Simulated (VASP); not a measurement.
# Rb2HgHF2 (P4/mmm) in VASP: single point with PBE+D3(BJ)

Aim: the single point of Rb2HgHF2 with PBE+D3(BJ).

All numbers are computed with VASP 6.6.1; they aren't measurements. Logs are shortened: lines on timing, memory, paths and dates and some standing lists are left out, and cuts for length are marked.

## (1) The cell of the first run

The structure is tetragonal, space group P4/mmm (No. 123). The conventional cell has a = 3.679 Å, b = 3.679 Å, c = 12.713 Å, α = 90.00°, β = 90.00°, γ = 90.00°. Rb (site symmetry 4mm) has 1 F at 2.38 Å and 4 H at 3.12 Å within 3.2 Å. Hg (site symmetry 4/mmm) has 2 F at 2.25 Å within 3.0 Å. Within 4.1 Å of H (site symmetry 4/mmm) lie 8 Rb at 3.12 Å and 4 H at 3.68 Å. F (site symmetry 4mm) has 1 Hg at 2.25 Å and 1 Rb at 2.38 Å within 3.0 Å.

## (2) Single point, PBE+D3(BJ)

POSCAR reads:

```
Rb2HgHF2
1.0
    3.6793853841      0.0000000000      0.0000000000
    0.0000000000      3.6793853841      0.0000000000
    0.0000000000      0.0000000000     12.7127494399
Rb Hg H F
2 1 1 2
Direct
    0.0000000000      0.0000000000      0.1354119278
    0.0000000000      0.0000000000      0.8645880722
    0.0000000000      0.0000000000      0.5000000000
    0.5000000000      0.5000000000      0.0000000000
    0.0000000000      0.0000000000      0.6769877772
    0.0000000000      0.0000000000      0.3230122228
```

INCAR.step1 reads:

```
SYSTEM = Rb2HgHF2
PREC = Accurate ; ENCUT = 520
EDIFF = 1E-6 ; ISMEAR = 0
SIGMA = 0.1 ; LREAL = .FALSE.
LASPH = .TRUE. ; NELM = 100
ALGO = Normal ; ISIF = 2
LWAVE = .FALSE. ; LCHARG = .TRUE.
GGA = PE ; IVDW = 12
NBANDS = 32
```

KPOINTS.step1 reads:

```
Automatic mesh
0
G
  10 10 4
  0 0 0
```

INCAR.step2 reads:

```
SYSTEM = Rb2HgHF2
PREC = Accurate ; ENCUT = 520
EDIFF = 1E-6 ; ISMEAR = -5
SIGMA = 0.1 ; LREAL = .FALSE.
LASPH = .TRUE. ; NELM = 100
ALGO = Normal ; ISIF = 2
LWAVE = .FALSE. ; LCHARG = .FALSE.
GGA = PE ; IVDW = 12
LORBIT = 11 ; NEDOS = 1001
ICHARG = 11
```

KPOINTS.step2 reads:

```
Automatic mesh
0
G
  15 15 6
  0 0 0
```

Potentials or basis: VASP PAW PBE potentials, release 64 (Rb_sv, Hg, H, F).

Command:

```sh
cat potpaw_PBE.64/Rb_sv/POTCAR potpaw_PBE.64/Hg/POTCAR potpaw_PBE.64/H/POTCAR potpaw_PBE.64/F/POTCAR > POTCAR
cp INCAR.step1 INCAR
cp KPOINTS.step1 KPOINTS
mpirun -np 1 vasp_std > vasp.out
cp INCAR.step2 INCAR
cp KPOINTS.step2 KPOINTS
mpirun -np 1 vasp_std > vasp.out
```

OUTCAR:

```text
SYSTEM = Rb2HgHF2
   PREC = Accurate
   ENCUT = 520
   EDIFF = 1E-6
   ISMEAR = -5
   LREAL = .FALSE.
   LASPH = .TRUE.
   NELM = 100
   ISIF = 2
   GGA = PE
   IVDW = 12
   LORBIT = 11
   ICHARG = 11
 IVDW          = 12

 ion  position               nearest neighbor table
   1  0.000  0.000  0.135-   6 2.38   4 3.12   4 3.12   4 3.12   4 3.12   2 3.44   3 4.63   2 5.04
                             2 5.04   2 5.04   2 5.04
   2  0.000  0.000  0.865-   5 2.38   4 3.12   4 3.12   4 3.12   4 3.12   1 3.44   3 4.63   1 5.04
                             1 5.04   1 5.04   1 5.04
   3  0.000  0.000  0.500-   5 2.25   6 2.25   1 4.63   2 4.63
   4  0.500  0.500  0.000-   1 3.12   2 3.12   1 3.12   2 3.12   1 3.12   2 3.12   1 3.12   2 3.12

   5  0.000  0.000  0.677-   3 2.25   2 2.38
   6  0.000  0.000  0.323-   3 2.25   1 2.38

  LATTYP: Found a simple tetragonal cell.
 ALAT       =     3.6793853841
 C/A-ratio  =     3.4551285372

  Lattice vectors:

 A1 = (   3.6793853841,   0.0000000000,   0.0000000000)
 A2 = (   0.0000000000,   3.6793853841,   0.0000000000)
 A3 = (   0.0000000000,   0.0000000000,  12.7127494399)

Analysis of symmetry for initial positions (statically):
=====================================================================
 Subroutine PRICEL returns:
 Original cell was already a primitive cell.

 Routine SETGRP: Setting up the symmetry group for a
 simple tetragonal supercell.

 Subroutine GETGRP returns: Found 16 space group operations
 (whereof 16 operations were pure point group operations)
 out of a pool of 16 trial point group operations.

The static configuration has the point symmetry D_4h.

Analysis of symmetry for dynamics (positions and initial velocities):
=====================================================================
 Subroutine PRICEL returns:
 Original cell was already a primitive cell.

 Routine SETGRP: Setting up the symmetry group for a
 simple tetragonal supercell.

 Subroutine GETGRP returns: Found 16 space group operations
 (whereof 16 operations were pure point group operations)
 out of a pool of 16 trial point group operations.

The dynamic configuration has the point symmetry D_4h.

 Subroutine INISYM returns: Found 16 space group operations
 (whereof 16 operations are pure point group operations),
 and found     1 'primitive' translations

----------------------------------------------------------------------------------------

                                     Primitive cell

  volume of cell :     172.1036

  direct lattice vectors                    reciprocal lattice vectors
     3.679385384  0.000000000  0.000000000     0.271784523  0.000000000  0.000000000
     0.000000000  3.679385384  0.000000000     0.000000000  0.271784523  0.000000000
     0.000000000  0.000000000 12.712749440     0.000000000  0.000000000  0.078661190

  length of vectors
     3.679385384  3.679385384 12.712749440     0.271784523  0.271784523  0.078661190

  position of ions in fractional coordinates (direct lattice)
     0.000000000  0.000000000  0.135411928
     0.000000000  0.000000000  0.864588072
     0.000000000  0.000000000  0.500000000
     0.500000000  0.500000000  0.000000000
     0.000000000  0.000000000  0.676987777
     0.000000000  0.000000000  0.323012223

  ion indices of the primitive-cell ions
   primitive index   ion index
                 1           1
                 2           2
                 3           3
                 4           4
                 5           5
                 6           6

----------------------------------------------------------------------------------------

 KPOINTS: Automatic mesh

Automatic generation of k-mesh.
 Grid dimensions read from file:
 generate k-points for:   15   15    6

 Generating k-lattice:

  Cartesian coordinates                     Fractional coordinates (reciprocal lattice)
     0.018118968  0.000000000  0.000000000     0.066666667  0.000000000  0.000000000
     0.000000000  0.018118968  0.000000000     0.000000000  0.066666667  0.000000000
     0.000000000  0.000000000  0.013110198     0.000000000  0.000000000  0.166666667

  Length of vectors
     0.018118968  0.018118968  0.013110198

  Shift w.r.t. Gamma in fractional coordinates (k-lattice)
     0.000000000  0.000000000  0.000000000

 TETIRR: Found   2019 inequivalent tetrahedra from     8100

 Subroutine IBZKPT returns following result:
 ===========================================

 Found    144 irreducible k-points:

 Following reciprocal coordinates:
            Coordinates               Weight
  0.000000  0.000000  0.000000      1.000000
  0.066667  0.000000  0.000000      4.000000
  0.133333  0.000000  0.000000      4.000000
  0.200000  0.000000  0.000000      4.000000
  0.266667  0.000000  0.000000      4.000000
  0.333333  0.000000  0.000000      4.000000
[... 16 lines left out ...]
  0.266667  0.200000  0.000000      8.000000
  0.333333  0.200000  0.000000      8.000000
 [... further k-points ...]
   k-points           NKPTS =    144   k-points in BZ     NKDIM =    144   number of bands    NBANDS=     27
   number of dos      NEDOS =   1001   number of ions     NIONS =      6
   total plane-waves  NPLWV =  75264
   dimension x,y,z NGX =    28 NGY =   28 NGZ =   96
   dimension x,y,z NGXF=    56 NGYF=   56 NGZF=  192
   ions per type =               2   1   1   2
   NGX,Y,Z   is equivalent  to a cutoff of  12.65, 12.65, 12.55 a.u.
   NGXF,Y,Z  is equivalent  to a cutoff of  25.30, 25.30, 25.11 a.u.
 SYSTEM =  Rb2HgHF2
   PREC   = accura    normal or accurate (medium, high low for compatibility)
   ISTART =      0    job   : 0-new  1-cont  2-samecut
   ICHARG =     11    charge: 1-file 2-atom 10-const
   ISPIN  =      1    spin polarized calculation?
   LNONCOLLINEAR =      F non collinear calculations
   LSORBIT =      F    spin-orbit coupling
   LASPH  =      T    aspherical Exc in radial PAW
   ENCUT  =  520.0 eV  38.22 Ry    6.18 a.u.   6.84  6.84 23.64*2*pi/ulx,y,z
   NELM   =    100;   NELMIN=  2; NELMDL=  0     # of ELM steps
   EDIFF  = 0.1E-05   stopping-criterion for ELM
   LREAL  =      F    real-space projection
   EDIFFG = 0.1E-04   stopping-criterion for IOM
   NSW    =      0    number of steps for IOM
   IBRION =     -1    ionic relax: 0-MD 1-quasi-New 2-CG
   NFREE  =      0    steps in history (QN), initial steepest desc. (CG)
   ISIF   =      2    stress and relaxation
   ISYM   =      2    0-nonsym 1-usesym 2-fastsym
   POTIM  = 0.5000    time-step for ionic-motion
   TEBEG  =    0.0;   TEEND  =   0.0 temperature during run
   PSTRESS=    0.0 pullay stress
   NELECT =      45.0000    total number of electrons
   NUPDOWN=      -1.0000    fix difference up-down
   EMIN   =  10.00;   EMAX   =-10.00  energy-range for DOS
   EFERMI =   0.00;   METHOD = LEGACY
   ISMEAR =    -5;   SIGMA  =   0.10  broadening in eV -4-tet -1-fermi 0-gaus
   EFERMI_NEDOS =   21; number of points for ismear=-14 and -15
   IALGO  =     38    algorithm
   IMIX   =      4    mixing-type and parameters
     AMIX     =   0.40;   BMIX     =  1.00
     AMIX_MAG =   1.60;   BMIX_MAG =  1.00
  volume/ion in A,a.u.               =      28.68       193.57
  Fermi-wavevector in a.u.,A,eV,Ry     =   1.046845  1.978250 14.910409  1.095884
  Thomas-Fermi vector in A             =   2.181700
   LORBIT       =     11    0 simple, 1 ext, 2 COOP (PROOUT), +10 PAW based schemes
   GGA     = PE    functional components
   LHFCALC =     F    Hartree Fock is set to
   AEXX    =    0.0000 exact exchange contribution
   IVDW    =    12    specifies the selected vdW correction
   LEPSILON=     F    determine dielectric tensor
   LRPA    =     F    only Hartree local field effects (RPA)
 non-spin polarized calculation
 Fermi weights with tetrahedron method with Bloechl corrections
  energy-cutoff  :      520.00
  volume of cell :      172.10
 maximum number of plane-waves:      4664
 NGX is ok and might be reduce to    28

 number of electron      44.9999982 magnetization

 Free energy of the ion-electron system (eV)
  ---------------------------------------------------
  ext. energy  EPLUGINS =         0.00000000
  ---------------------------------------------------
  free energy    TOTEN  =       -14.73781163 eV

  energy without entropy =      -14.73781163  energy(sigma->0) =      -14.73781163

 E-fermi :  -0.2084     XC(G=0):  -7.1454

 val. band max:       -0.2259137331   @ k =   0.3333   0.2000   0.5000
 cond. band min:      -0.2127504733   @ k =   0.4000   0.0667   0.1667
 fundamental gap:      0.0131632598
 Fermi energy:        -0.2083590554

 k-point     1 :       0.0000    0.0000    0.0000
  band No.  band energies     occupation
      1     -28.1827      2.00000
      2     -28.1129      2.00000
      3     -22.2189      2.00000
      4     -22.1664      2.00000
      5     -12.5074      2.00000
      6     -11.9749      2.00000
[... 19 lines left out ...]
     26       3.2659      0.00000
     27       3.9033      0.00000

 k-point     2 :       0.0667    0.0000    0.0000
  band No.  band energies     occupation
      1     -28.1797      2.00000
      2     -28.1100      2.00000
      3     -22.2179      2.00000
      4     -22.1655      2.00000
      5     -12.5018      2.00000
      6     -12.0150      2.00000
[... 652 lines left out ...]
 k-point    24 :       0.3333    0.2000    0.0000
  band No.  band energies     occupation
      1     -28.1067      2.00000
      2     -28.0397      2.00000
      3     -22.1959      2.00000
      4     -22.1440      2.00000
      5     -12.5769      2.00000
      6     -12.4557      2.00000
[... 19 lines left out ...]
     26       3.5534      0.00000
     27       3.7687      0.00000

 [... further k-points ...]

------------------------ aborting loop because EDIFF is reached ----------------------------------------

 Edisp (eV)   -0.70325

 E8    (eV) :    -0.3357

  FORCE on cell =-STRESS in cart. coord.  units (eV):
  Direction    XX          YY          ZZ          XY          YZ          ZX
  --------------------------------------------------------------------------------------
  -------------------------------------------------------------------------------------
  Total      -0.06389    -0.06389     0.40095     0.00000     0.00000    -0.00000
  in kB      -0.59481    -0.59481     3.73261     0.00000     0.00000    -0.00000
  external pressure =        0.85 kB  Pullay stress =        0.00 kB

 VOLUME and BASIS-vectors are now :
 -----------------------------------------------------------------------------
  energy-cutoff  :      520.00
  volume of cell :      172.10
      direct lattice vectors                 reciprocal lattice vectors
     3.679385384  0.000000000  0.000000000     0.271784523  0.000000000  0.000000000
     0.000000000  3.679385384  0.000000000     0.000000000  0.271784523  0.000000000
     0.000000000  0.000000000 12.712749440     0.000000000  0.000000000  0.078661190

 POSITION                                       TOTAL-FORCE (eV/Angst)
 -----------------------------------------------------------------------------------
      0.00000      0.00000      1.72146         0.000000     -0.000000     -0.038733
      0.00000      0.00000     10.99129        -0.000000     -0.000000      0.038733
      0.00000      0.00000      6.35637         0.000000     -0.000000     -0.000000
      1.83969      1.83969      0.00000         0.000000     -0.000000     -0.000000
      0.00000      0.00000      8.60638        -0.000000      0.000000      0.025583
      0.00000      0.00000      4.10637         0.000000      0.000000     -0.025583
 -----------------------------------------------------------------------------------
    total drift:                               -0.000000     -0.000000      0.000000

  FREE ENERGIE OF THE ION-ELECTRON SYSTEM (eV)
  ---------------------------------------------------
  free  energy   TOTEN  =       -15.4410570315 eV

  energy  without entropy=      -15.4410570315  energy(sigma->0) =      -15.44105703

 total charge

# of ion       s       p       d       tot
------------------------------------------
    1        1.943   5.343   0.044   7.330
    2        1.943   5.343   0.044   7.330
    3        0.735   0.133   9.417  10.285
    4        0.490   0.000   0.000   0.490
    5        1.742   4.300   0.000   6.042
    6        1.742   4.300   0.000   6.042
--------------------------------------------------
tot          8.595  19.420   9.504  37.519
```

Run time: 10 min. Hardware: 1 thread of Intel Xeon Platinum 8488C (Sapphire Rapids), shared host; peak memory 0.77 GiB.

What came out:

```yaml
Valence_electrons_inside_the_program's_atomic_spheres: Rb 7.33; Hg 10.29; H 0.49; F 6.04
Dispersion_energy_per_atom: -0.117 eV
```

Levels at points of the mesh, in eV from the Fermi level:
| k point | band 21 | band 22 | band 23 | band 24 | band 25 | band 26 |
| --- | --- | --- | --- | --- | --- | --- |
| (0.00, 0.00, 0.00) | -2.83 | -2.83 | -0.69 | 1.02 | 2.74 | 3.47 |
| (0.00, 0.00, 0.50) | -2.84 | -2.84 | -0.68 | 1.08 | 2.61 | 3.47 |

Caveat: spin-orbit coupling is left out, which moves the levels of the heavy elements; an odd number of electrons without spin polarisation forces a metal; a magnetic or distorted state may lie lower.
